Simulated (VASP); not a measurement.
# SnSe2 in VASP: further runs

The runs below take SnSe2 through single point, with PBEsol, PBE, LDA.

Everything below comes from runs of VASP 6.6.1. Logs are shortened: lines on timing, memory, paths and dates and some standing lists are left out, and cuts for length are marked.

## 1. The cell of the first run

The cell holds a slab with vacuum, 3 atoms: a = 3.730 Å, b = 3.730 Å, c = 30.532 Å, α = 90.00°, β = 90.00°, γ = 120.00°.

## 2. Single point, PBEsol

The input, INCAR:

```
SYSTEM = SnSe2
PREC = Accurate
ENCUT = 520
EDIFF = 1E-7
ISMEAR = -1
SIGMA = 0.02
LREAL = .False.
LASPH = .True.
NELM = 60
ALGO = Normal
ISIF = 2
LWAVE = .False.
LCHARG = .False.
LDIPOL = .True.
IDIPOL = 3
DIPOL = 0.5 0.5 0.295
GGA = PS
NBANDS = 20
```

The input, KPOINTS:

```
Automatic mesh
0
Gamma
  12 12 1
  0 0 0
```

The input, POSCAR:

```
SnSe2
1.0
    3.7297027569      0.0000000000      0.0000000000
   -1.8648513784      3.2300173360      0.0000000000
    0.0000000000      0.0000000000     30.5319178408
Sn Se
1 2
Direct
    0.3333333333      0.6666666667      0.2947734907
    0.6666666667      0.3333333333      0.3508175159
    0.6666666667      0.3333333333      0.2387294656
```

Potentials or basis: VASP PAW PBE potentials, release 64 (Sn_d, Se).

Run with:

```
$ cat potpaw_PBE.64/Sn_d/POTCAR potpaw_PBE.64/Se/POTCAR > POTCAR
$ mpirun -np 1 vasp_std > vasp.out
```

OUTCAR:

```text
SYSTEM = SnSe2
   PREC = Accurate
   ENCUT = 520
   EDIFF = 1E-7
   ISMEAR = -1
   LREAL = .False.
   LASPH = .True.
   NELM = 60
   ISIF = 2
   GGA = PS

 ion  position               nearest neighbor table
   1  0.333  0.667  0.295-   3 2.75   3 2.75   3 2.75   2 2.75   2 2.75   2 2.75
   2  0.667  0.333  0.351-   1 2.75   1 2.75   1 2.75
   3  0.667  0.333  0.239-   1 2.75   1 2.75   1 2.75

  LATTYP: Found a hexagonal cell.
 ALAT       =     3.7297027569
 C/A-ratio  =     8.1861531148

  Lattice vectors:

 A1 = (   3.7297027569,   0.0000000000,   0.0000000000)
 A2 = (  -1.8648513784,   3.2300173360,   0.0000000000)
 A3 = (   0.0000000000,   0.0000000000,  30.5319178408)

Analysis of symmetry for initial positions (statically):
=====================================================================
 Subroutine PRICEL returns:
 Original cell was already a primitive cell.

 Routine SETGRP: Setting up the symmetry group for a
 hexagonal supercell.

 Subroutine GETGRP returns: Found 12 space group operations
 (whereof  6 operations were pure point group operations)
 out of a pool of 24 trial point group operations.

The static configuration has the point symmetry C_3v.
 The point group associated with its full space group is D_3h.

Analysis of symmetry for dynamics (positions and initial velocities):
=====================================================================
 Subroutine PRICEL returns:
 Original cell was already a primitive cell.

 Routine SETGRP: Setting up the symmetry group for a
 hexagonal supercell.

 Subroutine GETGRP returns: Found 12 space group operations
 (whereof  6 operations were pure point group operations)
 out of a pool of 24 trial point group operations.

The dynamic configuration has the point symmetry C_3v.
 The point group associated with its full space group is D_3h.

 Subroutine INISYM returns: Found 12 space group operations
 (whereof  6 operations are pure point group operations),
 and found     1 'primitive' translations

----------------------------------------------------------------------------------------

                                     Primitive cell

  volume of cell :     367.8182

  direct lattice vectors                    reciprocal lattice vectors
     3.729702757  0.000000000  0.000000000     0.268117881  0.154797931  0.000000000
    -1.864851378  3.230017336  0.000000000     0.000000000  0.309595862  0.000000000
[... 84 lines left out ...]
   NSW    =      0    number of steps for IOM
   IBRION =     -1    ionic relax: 0-MD 1-quasi-New 2-CG
   NFREE  =      0    steps in history (QN), initial steepest desc. (CG)
   ISIF   =      2    stress and relaxation
   ISYM   =      2    0-nonsym 1-usesym 2-fastsym
   POTIM  = 0.5000    time-step for ionic-motion
   TEBEG  =    0.0;   TEEND  =   0.0 temperature during run
   PSTRESS=    0.0 pullay stress
   NELECT =      26.0000    total number of electrons
   NUPDOWN=      -1.0000    fix difference up-down
   EMIN   =  10.00;   EMAX   =-10.00  energy-range for DOS
   EFERMI =   0.00;   METHOD = LEGACY
   ISMEAR =    -1;   SIGMA  =   0.02  broadening in eV -4-tet -1-fermi 0-gaus
   EFERMI_NEDOS =   21; number of points for ismear=-14 and -15
   IALGO  =     38    algorithm
   IMIX   =      4    mixing-type and parameters
     AMIX     =   0.40;   BMIX     =  1.00
     AMIX_MAG =   1.60;   BMIX_MAG =  1.00
  volume/ion in A,a.u.               =     122.61       827.39
  Fermi-wavevector in a.u.,A,eV,Ry     =   0.676895  1.279147  6.234018  0.458187
  Thomas-Fermi vector in A             =   1.754344
   LORBIT       =      0    0 simple, 1 ext, 2 COOP (PROOUT), +10 PAW based schemes
   GGA     = PS    functional components
   LHFCALC =     F    Hartree Fock is set to
   AEXX    =    0.0000 exact exchange contribution
   IVDW    =     0    specifies the selected vdW correction
   LEPSILON=     F    determine dielectric tensor
   LRPA    =     F    only Hartree local field effects (RPA)
 non-spin polarized calculation
  energy-cutoff  :      520.00
  volume of cell :      367.82
 maximum number of plane-waves:      9952
 NGX is ok and might be reduce to    28
   NGX = 13   NGY = 13   NGZ =113

 dipolmoment           0.000000      0.000000     -0.000001 electrons x Angstroem

 number of electron      25.9999998 magnetization

 dipolmoment           0.000000      0.000000      0.000000 electrons x Angstroem

 Free energy of the ion-electron system (eV)
  ---------------------------------------------------
  ext. energy  EPLUGINS =         0.00000000
  ---------------------------------------------------
  free energy    TOTEN  =       -12.12191104 eV

  energy without entropy =      -12.12049383  energy(sigma->0) =      -12.12120243

 E-fermi :  -3.4697     XC(G=0):  -2.3639

 val. band max:       -3.4944177920   @ k =   0.5000  -0.0000   0.0000
 cond. band min:      -3.4464645314   @ k =   0.0000   0.0000   0.0000
 fundamental gap:      0.0479532606
 Fermi energy:        -3.4697000454

 k-point     1 :       0.0000    0.0000    0.0000
  band No.  band energies     occupation
      1     -25.1818      2.00000
      2     -25.1818      2.00000
      3     -25.0978      2.00000
      4     -25.0912      2.00000
      5     -25.0912      2.00000
      6     -17.5614      2.00000
[... 426 lines left out ...]
     19       4.7202      0.00000
     20       4.8664      0.00000

------------------------ aborting loop because EDIFF is reached ----------------------------------------

 vacuum level on the upper side and lower side of the slab       (xc-potential included)        -0.006        -0.007

  FORCE on cell =-STRESS in cart. coord.  units (eV):
  Direction    XX          YY          ZZ          XY          YZ          ZX
  --------------------------------------------------------------------------------------
  -------------------------------------------------------------------------------------
  Total        0.0343930      0.0343930      0.0632630      0.0000000      0.0000000      0.0000000
  in kB        0.1498125      0.1498125      0.2755672      0.0000000      0.0000000      0.0000000
  external PRESSURE =       0.1917307 kB  Pullay stress =       0.0000000 kB

 VOLUME and BASIS-vectors are now :
 -----------------------------------------------------------------------------
  energy-cutoff  :      520.00
  volume of cell :      367.82
      direct lattice vectors                 reciprocal lattice vectors
     3.729702757  0.000000000  0.000000000     0.268117881  0.154797931  0.000000000
    -1.864851378  3.230017336  0.000000000     0.000000000  0.309595862  0.000000000
     0.000000000  0.000000000 30.531917841     0.000000000  0.000000000  0.032752610

 POSITION                                       TOTAL-FORCE (eV/Angst)
 -----------------------------------------------------------------------------------
     -0.00000      2.15334      9.00000         0.000000      0.000000      0.000000
      1.86485      1.07667     10.71113        -0.000000     -0.000000      0.022100
      1.86485      1.07667      7.28887        -0.000000     -0.000000     -0.022100
 -----------------------------------------------------------------------------------
    total drift:                               -0.000000      0.000000      0.000011

  FREE ENERGIE OF THE ION-ELECTRON SYSTEM (eV)
  ---------------------------------------------------
  free  energy   TOTEN  =       -12.1219110397 eV

  energy  without entropy=      -12.1204938266  energy(sigma->0) =      -12.12120243

 vacuum level on the upper side and lower side of the slab         2.124         2.124
```

OSZICAR:

```text
N       E                     dE             d eps       ncg     rms          rms(c)
DAV:   1     0.175683390533E+03    0.17568E+03   -0.10338E+04   912   0.966E+02
DAV:   2     0.864278941470E+01   -0.16704E+03   -0.16245E+03  1016   0.209E+02
DAV:   3    -0.118993360835E+02   -0.20542E+02   -0.20347E+02   980   0.841E+01
[... 16 lines left out ...]
DAV:  20    -0.121219099874E+02   -0.11857E-05   -0.30543E-08   804   0.491E-04    0.288E-04
DAV:  21    -0.121219104806E+02   -0.49319E-06   -0.33867E-09   772   0.289E-04    0.107E-04
DAV:  22    -0.121219107067E+02   -0.22614E-06    0.74653E-10   676   0.149E-04    0.625E-05
DAV:  23    -0.121219109713E+02   -0.26455E-06   -0.10358E-09   672   0.149E-04    0.498E-05
DAV:  24    -0.121219110397E+02   -0.68384E-07    0.13331E-09   704   0.123E-04
   1 F= -.12121911E+02 E0= -.12121202E+02  d E =-.141721E-02
```

It took 3 min on 1 thread of Intel Xeon Platinum 8559C (Emerald Rapids), shared host; peak memory 0.51 GiB.

What came out:

```
Free energy            : -12.1219 eV
Largest force          : 0.022 eV/Å
Band gap on the k mesh : zero (band 13 reaches -3.45 eV, above the bottom of band 14 at -3.49 eV)
```

Forces in eV/Å, atoms in the order of the input:
```
Sn   0.000  0.000  0.000
Se   0.000  0.000  0.022
Se   0.000  0.000 -0.022
```

Levels at points of the mesh, in eV from the Fermi level:
```
           k point  band 11  band 12  band 13  band 14  band 15  band 16
(0.00, 0.00, 0.00)    -0.81     0.02     0.02     0.57     3.62     4.15
(0.50, 0.00, 0.00)    -2.38    -0.74    -0.57    -0.02     2.17     3.90
```

Caveat: the PAW data sets were made with another functional, which shifts forces and pressure a little; spin-orbit coupling is left out, which moves the levels of the heavy elements.

## 3. Single point, PBE

This run uses another cell than the first one, of 124.60 Å³/atom, 1.016 times its volume.

The input, INCAR:

```
SYSTEM = SnSe2
PREC = Accurate
ENCUT = 520
EDIFF = 1E-6
ISMEAR = -1
SIGMA = 0.02
LREAL = .FALSE.
LASPH = .TRUE.
NELM = 60
ALGO = Normal
ISIF = 2
LWAVE = .FALSE.
LCHARG = .FALSE.
LDIPOL = .TRUE.
IDIPOL = 3
DIPOL = 0.5 0.5 0.295
GGA = PE
NBANDS = 20
```

The input, KPOINTS:

```
Automatic mesh
0
G
  12 12 1
  0 0 0
```

The input, POSCAR:

```
SnSe2
1.0
    3.7599180831      0.0000000000      0.0000000000
   -1.8799590415      3.2561845761      0.0000000000
    0.0000000000      0.0000000000     30.5319178408
Sn Se
1 2
Direct
    0.3333333333      0.6666666667      0.2947734907
    0.6666666667      0.3333333333      0.3505999524
    0.6666666667      0.3333333333      0.2389470291
```

Potentials or basis: VASP PAW PBE potentials, release 64 (Sn_d, Se).

Run with:

```
$ cat potpaw_PBE.64/Sn_d/POTCAR potpaw_PBE.64/Se/POTCAR > POTCAR
$ mpirun -np 1 vasp_std > vasp.out
```

Run time: 2.2 min. Hardware: 1 thread of Intel Xeon Platinum 8559C (Emerald Rapids), shared host; peak memory 0.52 GiB.

Results (log left out):

* Free energy: -11.0614 eV
* Largest force: 0.307 eV/Å
* Band gap on the k mesh: 0.05 eV, indirect (least direct gap 0.55 eV)

Forces on the atoms (eV/Å):
```
Sn   0.000  0.000  0.000
Se   0.000  0.000  0.307
Se   0.000  0.000 -0.307
```

Levels at points of the mesh, in eV from the valence-band top:
```tsv
k point	band 11	band 12	band 13	band 14	band 15	band 16
(0.00, 0.00, 0.00)	-0.85	0.00	0.00	0.55	3.62	4.12
(0.50, 0.00, 0.00)	-2.37	-0.73	-0.49	0.05	2.29	3.99
```

Caveat: spin-orbit coupling is left out, which moves the levels of the heavy elements.

## 4. Single point, LDA

This run uses another cell than the first one, of 124.60 Å³/atom, 1.016 times its volume.

The input, INCAR:

```
ALGO     = Normal         # electronic algorithm
DIPOL    = 0.5 0.5 0.295
EDIFF    = 1E-6           # SCF threshold, eV
ENCUT    = 520            # plane-wave cutoff, eV
IDIPOL   = 3            
ISIF     = 2              # what is computed and relaxed
ISMEAR   = -1             # smearing method
LASPH    = True           # aspherical terms in the spheres
LCHARG   = True           # write CHGCAR
LDIPOL   = True         
LELF     = True           # ELF
LREAL    = False          # projectors in reciprocal space
LVACPOTAV= True         
LVHAR    = True         
LWAVE    = False          # write WAVECAR
NBANDS   = 20             # bands
NELM     = 100            # most SCF steps
PREC     = Accurate       # precision mode
SIGMA    = 0.02           # smearing width, eV
```

The input, KPOINTS:

```
k-points
0
Gamma
  12 12 1
```

POSCAR is that of step 3.

Potentials or basis: VASP PAW LDA potentials, release 64 (Sn_d, Se).

Run with:

```
$ cat potpaw_LDA.64/Sn_d/POTCAR potpaw_LDA.64/Se/POTCAR > POTCAR
$ mpirun -np 1 vasp_std > vasp.out
```

Run time: 2 min. Hardware: 1 thread of Intel Xeon Platinum 8559C (Emerald Rapids), shared host; peak memory 0.41 GiB.

It converged, with:

- Free energy: -12.7933 eV
- Largest force: 0.114 eV/Å
- Band gap on the k mesh: zero (band 13 reaches -3.70 eV, above the bottom of band 14 at -3.75 eV)

Forces in eV/Å, atoms in the order of the input:
```
Sn   0.000  0.000  0.000
Se   0.000  0.000 -0.114
Se   0.000  0.000  0.114
```

Levels at points of the mesh, in eV from the Fermi level:
| k point | band 10 | band 11 | band 12 | band 13 | band 14 | band 15 | band 16 | band 17 |
| --- | --- | --- | --- | --- | --- | --- | --- | --- |
| (0.00, 0.00, 0.00) | -0.83 | -0.83 | 0.02 | 0.02 | 0.45 | 3.48 | 4.04 | 4.04 |
| (0.50, 0.00, 0.00) | -3.96 | -2.36 | -0.71 | -0.46 | -0.03 | 2.23 | 3.88 | 4.87 |

Caveat: spin-orbit coupling is left out, which moves the levels of the heavy elements.

## 5. Single point, PBE

This run uses another cell than the first one, of 126.90 Å³/atom, 1.035 times its volume.

The input, INCAR:

```
ALGO     = Normal         # electronic algorithm
DIPOL    = 0.5 0.5 0.295
EDIFF    = 1E-6           # SCF threshold, eV
ENCUT    = 520            # plane-wave cutoff, eV
GGA      = PE             # functional
IDIPOL   = 3            
ISIF     = 2              # what is computed and relaxed
ISMEAR   = -1             # smearing method
LASPH    = T              # aspherical terms in the spheres
LCHARG   = T              # write CHGCAR
LDIPOL   = T            
LELF     = T              # ELF
LREAL    = F              # projectors in reciprocal space
LVACPOTAV= T            
LVHAR    = T            
LWAVE    = F              # write WAVECAR
NBANDS   = 20             # bands
NELM     = 60             # most SCF steps
PREC     = Accurate       # precision mode
SIGMA    = 0.02           # smearing width, eV
```

KPOINTS is that of step 4.

The input, POSCAR:

```
SnSe2
1.0
    3.7944583551      0.0000000000      0.0000000000
   -1.8972291775      3.2860973291      0.0000000000
    0.0000000000      0.0000000000     30.5319178408
Sn Se
1 2
Direct
    0.3333333333      0.6666666667      0.2947734907
    0.6666666667      0.3333333333      0.3512628578
    0.6666666667      0.3333333333      0.2382841237
```

Potentials or basis: VASP PAW PBE potentials, release 64 (Sn_d, Se).

Run with:

```
$ cat potpaw_PBE.64/Sn_d/POTCAR potpaw_PBE.64/Se/POTCAR > POTCAR
$ mpirun -np 1 vasp_std > vasp.out
```

Run time: 2.5 min. Hardware: 1 thread of Intel Xeon Platinum 8559C (Emerald Rapids), shared host; peak memory 0.52 GiB.

Results (log left out):

| Quantity | Value |
| --- | --- |
| Free energy | -11.0758 eV |
| Largest force | 0.012 eV/Å |
| Band gap on the k mesh | 0.02 eV, indirect (least direct gap 0.50 eV) |

Forces on the atoms (eV/Å):
```
Sn   0.000  0.000  0.000
Se   0.000  0.000  0.012
Se   0.000  0.000 -0.012
```

Levels at points of the mesh, in eV from the valence-band top:
```
           k point  band 10  band 11  band 12  band 13  band 14  band 15  band 16  band 17
(0.00, 0.00, 0.00)    -0.81    -0.81     0.00     0.00     0.50     3.54     4.08     4.08
(0.50, 0.00, 0.00)    -3.86    -2.26    -0.70    -0.48     0.02     2.32     3.97     4.84
```

Caveat: spin-orbit coupling is left out, which moves the levels of the heavy elements.

## 6. Overview

```tsv
level	potentials or basis	cell	gap on the mesh (eV)	largest force (eV/Å)
PBEsol	VASP PAW PBE potentials, release 64 (Sn_d, Se)	a = 3.730, b = 3.730, c = 30.532 Å, angles 90.0, 90.0, 120.0°, 3 atoms	none	0.02
PBE	VASP PAW PBE potentials, release 64 (Sn_d, Se)	a = 3.760, b = 3.760, c = 30.532 Å, angles 90.0, 90.0, 120.0°, 3 atoms	0.05	0.31
LDA	VASP PAW LDA potentials, release 64 (Sn_d, Se)	a = 3.760, b = 3.760, c = 30.532 Å, angles 90.0, 90.0, 120.0°, 3 atoms	none	0.11
PBE	VASP PAW PBE potentials, release 64 (Sn_d, Se)	a = 3.794, b = 3.794, c = 30.532 Å, angles 90.0, 90.0, 120.0°, 3 atoms	0.02	0.01
```

Alike in all rows: task single point; no spin polarisation; k mesh 12 × 12 × 1; cutoff (eV) 520; smearing fermi-dirac 0.02 eV.

Caveats: spin-orbit coupling is left out, which moves the levels of the heavy elements; the PAW data sets were made with another functional, which shifts forces and pressure a little (some runs).

Absolute energies hang on the potentials; compare differences alone.
